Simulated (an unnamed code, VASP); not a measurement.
**One calculation of AsSe3, two programs**

```xyz
4
Lattice="4.7594 0.0000 0.0000 0.0000 4.7594 0.0000 0.0000 0.0000 4.7594" Properties=species:S:1:pos:R:3 pbc="T T T"
As    0.0000    0.0000    0.0000
Se    0.0000    2.3797    2.3797
Se    2.3797    0.0000    2.3797
Se    2.3797    2.3797    0.0000
```

Change from the starting cell: species swapped into the MnBe3 type (Pm-3m, No. 221).

Alike in both runs: task relaxation of cell and atoms; functional PBE; k mesh 4 × 4 × 4; occupations gaussian, width 0.1 eV; no spin polarisation.

```csv
,VASP,unnamed code
version,VASP 6.6.1,unnamed code
potentials or method,"VASP PAW PBE potentials, release 64 (As, Se), cutoff 600 eV","scalar-relativistic, plane waves, PAW"
valence electrons in the cell,23,63
```

The unnamed code gave:

- gap on the k mesh at the Fermi level, each at its own relaxed structure (eV): none
- relaxed volume (Å³/atom): 20.41
- relaxed cell length with the largest relative difference (Å): 4.338

What did VASP give for the same quantities?

gap on the k mesh at the Fermi level, each at its own relaxed structure (eV): none; relaxed volume (Å³/atom): 20.33; relaxed cell length with the largest relative difference (Å): 4.333.

A gap of «none» marks a metal or a gap that the smearing closes. VASP's potentials hold 23 valence electrons a cell and the unnamed code's 63, so a difference there can come from the potentials and not from the codes.

Noted on VASP's run: the volume moved by over 15 %.

Time and hardware:

- unnamed code: 11 s of wall time on 1 thread of an Arm Neoverse V2, started by `dft run input.yaml --threads 1 --pin off --max-ram 2560MiB --backend cpu --events-out ev --progress --plain --runs-dir out`.

Each run was timed once on a shared host, so it is rough. The unnamed code's time covers its whole relaxation, of 5 steps. The unnamed code was a development build. These times show the scale of the cost.
